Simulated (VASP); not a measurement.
# BAs (F-43m) in VASP: notebook

Runs on BAs. Level: PBE. Tasks: single point.

Program: VASP 6.6.1. These are calculated values, not measurements. Logs are shortened: lines on timing, memory, paths and dates and some standing lists are left out, and cuts for length are marked.

### Step 1. The cell of the first run

Symmetry: F-43m, No. 216, cubic system. The conventional cell has a = 4.809 Å, b = 4.809 Å, c = 4.809 Å, α = 90.00°, β = 90.00°, γ = 90.00°. Within 2.8 Å of B (site symmetry -43m) lie 4 As at 2.08 Å. Within 2.8 Å of As (site symmetry -43m) lie 4 B at 2.08 Å.

### Step 2. Single point, PBE

File INCAR:

```
PREC     = Accurate       # precision mode
ENCUT    = 500            # plane-wave cutoff, eV
EDIFF    = 1E-6           # SCF threshold, eV
ISMEAR   = -1             # smearing method
SIGMA    = 0.02           # smearing width, eV
LREAL    = False          # projectors in reciprocal space
LASPH    = True           # aspherical terms in the spheres
NELM     = 120            # most SCF steps
ALGO     = Normal         # electronic algorithm
ISIF     = 2              # what is computed and relaxed
LWAVE    = False          # write WAVECAR
LCHARG   = True           # write CHGCAR
GGA      = PE             # functional
LELF     = True           # ELF
LVHAR    = True         
NBANDS   = 11             # bands
GGA_COMPAT= False
```

File KPOINTS:

```
Automatic mesh
0
Gamma
  15 15 15
```

File POSCAR:

```
BAs
1.0
    0.0000000000      2.4046009280      2.4046009280
    2.4046009280      0.0000000000      2.4046009280
    2.4046009280      2.4046009280      0.0000000000
B As
1 1
Direct
    0.0000000000      0.0000000000      0.0000000000
    0.2500000000      0.2500000000      0.2500000000
```

Potentials or basis: VASP PAW PBE potentials, release 64 (B, As).

Launch:

```console
> cat potpaw_PBE.64/B/POTCAR potpaw_PBE.64/As/POTCAR > POTCAR
> mpirun -np 1 vasp_std > vasp.out
```

OUTCAR:

```text
PREC = Accurate
   ENCUT = 500
   EDIFF = 1E-6
   ISMEAR = -1
   LREAL = False
   LASPH = True
   NELM = 120
   ISIF = 2
   GGA = PE

 ion  position               nearest neighbor table
   1  0.000  0.000  0.000-   2 2.08   2 2.08   2 2.08   2 2.08
   2  0.250  0.250  0.250-   1 2.08   1 2.08   1 2.08   1 2.08

  LATTYP: Found a face centered cubic cell.
 ALAT       =     4.8092018560

  Lattice vectors:

 A1 = (   0.0000000000,   2.4046009280,   2.4046009280)
 A2 = (   2.4046009280,   0.0000000000,   2.4046009280)
 A3 = (   2.4046009280,   2.4046009280,   0.0000000000)

Analysis of symmetry for initial positions (statically):
=====================================================================
 Subroutine PRICEL returns:
 Original cell was already a primitive cell.

 Routine SETGRP: Setting up the symmetry group for a
 face centered cubic supercell.

 Subroutine GETGRP returns: Found 24 space group operations
 (whereof 24 operations were pure point group operations)
 out of a pool of 48 trial point group operations.

The static configuration has the point symmetry T_d .

Analysis of symmetry for dynamics (positions and initial velocities):
=====================================================================
 Subroutine PRICEL returns:
 Original cell was already a primitive cell.

 Routine SETGRP: Setting up the symmetry group for a
 face centered cubic supercell.

 Subroutine GETGRP returns: Found 24 space group operations
 (whereof 24 operations were pure point group operations)
 out of a pool of 48 trial point group operations.

The dynamic configuration has the point symmetry T_d .

 Subroutine INISYM returns: Found 24 space group operations
 (whereof 24 operations are pure point group operations),
 and found     1 'primitive' translations

----------------------------------------------------------------------------------------

                                     Primitive cell

  volume of cell :      27.8073

  direct lattice vectors                    reciprocal lattice vectors
     0.000000000  2.404600928  2.404600928    -0.207934711  0.207934711  0.207934711
     2.404600928  0.000000000  2.404600928     0.207934711 -0.207934711  0.207934711
     2.404600928  2.404600928  0.000000000     0.207934711  0.207934711 -0.207934711

  length of vectors
     3.400619244  3.400619244  3.400619244     0.360153485  0.360153485  0.360153485

  position of ions in fractional coordinates (direct lattice)
     0.000000000  0.000000000  0.000000000
     0.250000000  0.250000000  0.250000000

  ion indices of the primitive-cell ions
   primitive index   ion index
                 1           1
                 2           2

----------------------------------------------------------------------------------------

 KPOINTS: Automatic mesh

Automatic generation of k-mesh.
 Grid dimensions read from file:
 generate k-points for:   15   15   15

 Generating k-lattice:

  Cartesian coordinates                     Fractional coordinates (reciprocal lattice)
    -0.013862314  0.013862314  0.013862314     0.066666667  0.000000000  0.000000000
     0.013862314 -0.013862314  0.013862314     0.000000000  0.066666667  0.000000000
     0.013862314  0.013862314 -0.013862314     0.000000000  0.000000000  0.066666667

  Length of vectors
     0.024010232  0.024010232  0.024010232

  Shift w.r.t. Gamma in fractional coordinates (k-lattice)
     0.000000000  0.000000000  0.000000000

 Subroutine IBZKPT returns following result:
 ===========================================

 Found    120 irreducible k-points:

 Following reciprocal coordinates:
            Coordinates               Weight
  0.000000  0.000000  0.000000      1.000000
  0.066667  0.000000  0.000000      8.000000
  0.133333  0.000000  0.000000      8.000000
  0.200000  0.000000  0.000000      8.000000
  0.266667  0.000000  0.000000      8.000000
  0.333333  0.000000  0.000000      8.000000
[... 16 lines left out ...]
  0.133333  0.133333  0.000000      6.000000
  0.200000  0.133333  0.000000     24.000000
 [... further k-points ...]
   k-points           NKPTS =    120   k-points in BZ     NKDIM =    120   number of bands    NBANDS=     11
   number of dos      NEDOS =    301   number of ions     NIONS =      2
   total plane-waves  NPLWV =  21952
   dimension x,y,z NGX =    28 NGY =   28 NGZ =   28
   dimension x,y,z NGXF=    56 NGYF=   56 NGZF=   56
   ions per type =               1   1
   NGX,Y,Z   is equivalent  to a cutoff of  13.69, 13.69, 13.69 a.u.
   NGXF,Y,Z  is equivalent  to a cutoff of  27.38, 27.38, 27.38 a.u.
 SYSTEM =  unknown system
   PREC   = accura    normal or accurate (medium, high low for compatibility)
   ISTART =      0    job   : 0-new  1-cont  2-samecut
   ICHARG =      2    charge: 1-file 2-atom 10-const
   ISPIN  =      1    spin polarized calculation?
   LNONCOLLINEAR =      F non collinear calculations
   LSORBIT =      F    spin-orbit coupling
   LASPH  =      T    aspherical Exc in radial PAW
   ENCUT  =  500.0 eV  36.75 Ry    6.06 a.u.   6.20  6.20  6.20*2*pi/ulx,y,z
   NELM   =    120;   NELMIN=  2; NELMDL= -5     # of ELM steps
   EDIFF  = 0.1E-05   stopping-criterion for ELM
   LREAL  =      F    real-space projection
   EDIFFG = 0.1E-04   stopping-criterion for IOM
   NSW    =      0    number of steps for IOM
   IBRION =     -1    ionic relax: 0-MD 1-quasi-New 2-CG
   NFREE  =      0    steps in history (QN), initial steepest desc. (CG)
   ISIF   =      2    stress and relaxation
   ISYM   =      2    0-nonsym 1-usesym 2-fastsym
   POTIM  = 0.5000    time-step for ionic-motion
   TEBEG  =    0.0;   TEEND  =   0.0 temperature during run
   PSTRESS=    0.0 pullay stress
   NELECT =       8.0000    total number of electrons
   NUPDOWN=      -1.0000    fix difference up-down
   EMIN   =  10.00;   EMAX   =-10.00  energy-range for DOS
   EFERMI =   0.00;   METHOD = LEGACY
   ISMEAR =    -1;   SIGMA  =   0.02  broadening in eV -4-tet -1-fermi 0-gaus
   EFERMI_NEDOS =   21; number of points for ismear=-14 and -15
   IALGO  =     38    algorithm
   IMIX   =      4    mixing-type and parameters
     AMIX     =   0.40;   BMIX     =  1.00
     AMIX_MAG =   1.60;   BMIX_MAG =  1.00
  volume/ion in A,a.u.               =      13.90        93.83
  Fermi-wavevector in a.u.,A,eV,Ry     =   1.080733  2.042290 15.891390  1.167984
  Thomas-Fermi vector in A             =   2.216732
   LORBIT       =      0    0 simple, 1 ext, 2 COOP (PROOUT), +10 PAW based schemes
   GGA     = PE    functional components
   LHFCALC =     F    Hartree Fock is set to
   AEXX    =    0.0000 exact exchange contribution
   IVDW    =     0    specifies the selected vdW correction
   LEPSILON=     F    determine dielectric tensor
   LRPA    =     F    only Hartree local field effects (RPA)
 non-spin polarized calculation
  energy-cutoff  :      500.00
  volume of cell :       27.81
 maximum number of plane-waves:       725
 NGX is ok and might be reduce to    28

 number of electron       8.0000000 magnetization

 Free energy of the ion-electron system (eV)
  ---------------------------------------------------
  ext. energy  EPLUGINS =         0.00000000
  ---------------------------------------------------
  free energy    TOTEN  =       -11.41355420 eV

  energy without entropy =      -11.41355420  energy(sigma->0) =      -11.41355420

 E-fermi :   6.3423     XC(G=0): -10.4972

 val. band max:        5.9055425944   @ k =   0.0000   0.0000   0.0000
 cond. band min:       7.1017368246   @ k =   0.4000   0.4000   0.0000
 fundamental gap:      1.1961942301
 Fermi energy:         6.3422984973

 k-point     1 :       0.0000    0.0000    0.0000
  band No.  band energies     occupation
      1      -9.3133      2.00000
      2       5.9055      2.00000
      3       5.9055      2.00000
      4       5.9055      2.00000
      5       9.1571      0.00000
      6       9.1571      0.00000
      7       9.1571      0.00000
      8      10.3374      0.00000
      9      15.3916      0.00000
     10      18.7751      0.00000
     11      18.7751      0.00000

 k-point     2 :       0.0667    0.0000    0.0000
  band No.  band energies     occupation
      1      -9.2415      2.00000
      2       5.1990      2.00000
      3       5.7636      2.00000
      4       5.7636      2.00000
      5       9.2655      0.00000
      6       9.3438      0.00000
      7       9.3438      0.00000
      8      10.7710      0.00000
      9      15.6864      0.00000
     10      18.1405      0.00000
     11      18.1405      0.00000

 k-point     3 :       0.1333    0.0000    0.0000
  band No.  band energies     occupation
      1      -9.0277      2.00000
      2       3.7660      2.00000
      3       5.4304      2.00000
      4       5.4304      2.00000
      5       9.2008      0.00000
      6       9.7830      0.00000
      7       9.7830      0.00000
      8      11.8124      0.00000
      9      16.4212      0.00000
     10      17.3926      0.00000
     11      17.3926      0.00000

 k-point     4 :       0.2000    0.0000    0.0000
  band No.  band energies     occupation
      1      -8.6771      2.00000
      2       2.1891      2.00000
      3       5.0478      2.00000
      4       5.0478      2.00000
      5       9.0145      0.00000
      6      10.2520      0.00000
      7      10.2520      0.00000
      8      12.9227      0.00000
      9      17.0178      0.00000
     10      17.0229      0.00000
     11      17.0229      0.00000

 k-point     5 :       0.2667    0.0000    0.0000
  band No.  band energies     occupation
      1      -8.2021      2.00000
      2       0.6562      2.00000
      3       4.6981      2.00000
      4       4.6981      2.00000
      5       8.8188      0.00000
      6      10.5744      0.00000
      7      10.5744      0.00000
      8      13.8755      0.00000
      9      17.0974      0.00000
     10      17.1719      0.00000
     11      17.1719      0.00000
[... 211 lines left out ...]
 k-point    21 :      -0.1333    0.0667    0.0000
  band No.  band energies     occupation
      1      -8.8626      2.00000
      2       3.2023      2.00000
      3       4.5437      2.00000
      4       5.5360      2.00000
      5       9.4098      0.00000
      6       9.6990      0.00000
      7      10.2949      0.00000
      8      12.2625      0.00000
      9      16.5274      0.00000
     10      16.9079      0.00000
     11      17.6029      0.00000

 k-point    22 :      -0.0667    0.0667    0.0000
  band No.  band energies     occupation
      1      -9.1223      2.00000
      2       4.5409      2.00000
      3       5.0866      2.00000
      4       5.7785      2.00000
      5       9.3628      0.00000
      6       9.3770      0.00000
      7       9.8160      0.00000
      8      11.3518      0.00000
      9      16.1411      0.00000
     10      17.1943      0.00000
     11      17.9651      0.00000

 k-point    23 :       0.1333    0.1333    0.0000
  band No.  band energies     occupation
      1      -8.9318      2.00000
      2       4.2820      2.00000
      3       4.6626      2.00000
      4       4.6626      2.00000
      5       8.4071      0.00000
      6      10.8109      0.00000
      7      10.8109      0.00000
      8      11.3803      0.00000
      9      15.8403      0.00000
     10      16.8402      0.00000
     11      19.1948      0.00000

 k-point    24 :       0.2000    0.1333    0.0000
  band No.  band energies     occupation
      1      -8.6730      2.00000
      2       3.0980      2.00000
      3       4.2499      2.00000
      4       4.4472      2.00000
      5       8.4051      0.00000
      6      10.8876      0.00000
      7      11.4213      0.00000
      8      11.9274      0.00000
      9      15.6411      0.00000
     10      17.6207      0.00000
     11      19.0219      0.00000

 [... further k-points ...]

------------------------ aborting loop because EDIFF is reached ----------------------------------------

  FORCE on cell =-STRESS in cart. coord.  units (eV):
  Direction    XX          YY          ZZ          XY          YZ          ZX
  --------------------------------------------------------------------------------------
  -------------------------------------------------------------------------------------
  Total        0.1051057      0.1051057      0.1051057      0.0000000     -0.0000000      0.0000000
  in kB        6.0558875      6.0558875      6.0558875      0.0000000     -0.0000000      0.0000000
  external PRESSURE =       6.0558875 kB  Pullay stress =       0.0000000 kB

 VOLUME and BASIS-vectors are now :
 -----------------------------------------------------------------------------
  energy-cutoff  :      500.00
  volume of cell :       27.81
      direct lattice vectors                 reciprocal lattice vectors
     0.000000000  2.404600928  2.404600928    -0.207934711  0.207934711  0.207934711
     2.404600928  0.000000000  2.404600928     0.207934711 -0.207934711  0.207934711
     2.404600928  2.404600928  0.000000000     0.207934711  0.207934711 -0.207934711

 POSITION                                       TOTAL-FORCE (eV/Angst)
 -----------------------------------------------------------------------------------
      0.00000      0.00000      0.00000        -0.000000     -0.000000     -0.000000
      1.20230      1.20230      1.20230         0.000000      0.000000      0.000000
 -----------------------------------------------------------------------------------
    total drift:                               -0.000000     -0.000000     -0.000000

  FREE ENERGIE OF THE ION-ELECTRON SYSTEM (eV)
  ---------------------------------------------------
  free  energy   TOTEN  =       -11.4135542044 eV

  energy  without entropy=      -11.4135542044  energy(sigma->0) =      -11.41355420
```

Wall time 31 s (1 thread of Intel Xeon 8481C, shared host); peak memory 0.18 GiB.

What came out:

* Free energy: -11.4136 eV
* Pressure: 0.6 GPa
* Band gap on the k mesh: 1.20 eV (least direct gap 3.25 eV)

Caveat: an odd mesh through Γ misses points on the zone boundary, where band edges can lie.

### Step 3. Single point, PBE

This run uses another cell than the first one, of 14.04 Å³/atom.

File INCAR:

```
PREC = Accurate
ENCUT = 500
EDIFF = 1E-6
ISMEAR = -1
SIGMA = 0.02
LREAL = False
LASPH = True
NELM = 120
ALGO = Normal
ISIF = 2
LWAVE = False
LCHARG = False
GGA = PE
NBANDS = 11
GGA_COMPAT = False
```

KPOINTS is that of step 2.

File POSCAR:

```
BAs
1.0
    0.0000000000      2.4125896941      2.4125896941
    2.4125896941      0.0000000000      2.4125896941
    2.4125896941      2.4125896941      0.0000000000
B As
1 1
Direct
    0.0000000000      0.0000000000      0.0000000000
    0.2500000000      0.2500000000      0.2500000000
```

Potentials or basis: VASP PAW PBE potentials, release 64 (B, As).

Launch:

```console
> cat potpaw_PBE.64/B/POTCAR potpaw_PBE.64/As/POTCAR > POTCAR
> mpirun -np 1 vasp_std > vasp.out
```

OUTCAR:

```text
PREC = Accurate
   ENCUT = 500
   EDIFF = 1E-6
   ISMEAR = -1
   LREAL = False
   LASPH = True
   NELM = 120
   ISIF = 2
   GGA = PE

 ion  position               nearest neighbor table
   1  0.000  0.000  0.000-   2 2.09   2 2.09   2 2.09   2 2.09
   2  0.250  0.250  0.250-   1 2.09   1 2.09   1 2.09   1 2.09

  LATTYP: Found a face centered cubic cell.
 ALAT       =     4.8251793882

  Lattice vectors:

 A1 = (   0.0000000000,   2.4125896941,   2.4125896941)
 A2 = (   2.4125896941,   0.0000000000,   2.4125896941)
 A3 = (   2.4125896941,   2.4125896941,   0.0000000000)

Analysis of symmetry for initial positions (statically):
=====================================================================
 Subroutine PRICEL returns:
 Original cell was already a primitive cell.

 Routine SETGRP: Setting up the symmetry group for a
 face centered cubic supercell.

 Subroutine GETGRP returns: Found 24 space group operations
 (whereof 24 operations were pure point group operations)
 out of a pool of 48 trial point group operations.

The static configuration has the point symmetry T_d .

[... 169 lines left out ...]
      1      -9.3320      2.00000
      2       5.7980      2.00000
      3       5.7980      2.00000
      4       5.7980      2.00000
      5       9.0375      0.00000
      6       9.0375      0.00000
      7       9.0375      0.00000
      8      10.1052      0.00000
      9      15.2372      0.00000
     10      18.6280      0.00000
     11      18.6280      0.00000
[... 309 lines left out ...]
 k-point    24 :       0.2000    0.1333    0.0000
  band No.  band energies     occupation
      1      -8.6978      2.00000
      2       2.9974      2.00000
      3       4.1611      2.00000
      4       4.3495      2.00000
      5       8.2929      0.00000
      6      10.7212      0.00000
      7      11.2780      0.00000
      8      11.7686      0.00000
      9      15.4938      0.00000
     10      17.4415      0.00000
     11      18.8755      0.00000

 [... further k-points ...]

------------------------ aborting loop because EDIFF is reached ----------------------------------------

  FORCE on cell =-STRESS in cart. coord.  units (eV):
  Direction    XX          YY          ZZ          XY          YZ          ZX
  --------------------------------------------------------------------------------------
  -------------------------------------------------------------------------------------
  Total       -0.1235578     -0.1235578     -0.1235578      0.0000000      0.0000000     -0.0000000
  in kB       -7.0485605     -7.0485605     -7.0485605      0.0000000      0.0000000     -0.0000000
  external PRESSURE =      -7.0485605 kB  Pullay stress =       0.0000000 kB

 VOLUME and BASIS-vectors are now :
 -----------------------------------------------------------------------------
  energy-cutoff  :      500.00
  volume of cell :       28.09
      direct lattice vectors                 reciprocal lattice vectors
     0.000000000  2.412589694  2.412589694    -0.207246181  0.207246181  0.207246181
     2.412589694  0.000000000  2.412589694     0.207246181 -0.207246181  0.207246181
     2.412589694  2.412589694  0.000000000     0.207246181  0.207246181 -0.207246181

 POSITION                                       TOTAL-FORCE (eV/Angst)
 -----------------------------------------------------------------------------------
      0.00000      0.00000      0.00000         0.000000     -0.000000     -0.000000
      1.20629      1.20629      1.20629        -0.000000      0.000000      0.000000
 -----------------------------------------------------------------------------------
    total drift:                               -0.000000     -0.000000     -0.000000

  FREE ENERGIE OF THE ION-ELECTRON SYSTEM (eV)
  ---------------------------------------------------
  free  energy   TOTEN  =       -11.4135253811 eV

  energy  without entropy=      -11.4135253811  energy(sigma->0) =      -11.41352538
```

stdout:

```text
POSCAR found type information on POSCAR B As
 POSCAR found :  2 types and       2 ions
 scaLAPACK will be used
 LDA part: xc-table for (Slater+PW92), standard interpolation
 POSCAR, INCAR and KPOINTS ok, starting setup
 FFT: planning ... GRIDC
 FFT: planning ... GRID_SOFT
 FFT: planning ... GRID
 WAVECAR not read
 entering main loop
```

Wall time 32 s (1 thread of Intel Xeon 8481C, shared host); peak memory 0.18 GiB.

Results:

```yaml
Free_energy: -11.4135 eV
Pressure: -0.7 GPa
Band_gap_on_the_k_mesh: 1.21 eV (least direct gap 3.24 eV)
```

Levels at points of the mesh, in eV from the valence-band top:
| k point | band 2 | band 3 | band 4 | band 5 | band 6 | band 7 |
| --- | --- | --- | --- | --- | --- | --- |
| (0.00, 0.00, 0.00) | 0.00 | 0.00 | 0.00 | 3.24 | 3.24 | 3.24 |

Caveat: an odd mesh through Γ misses points on the zone boundary, where band edges can lie.
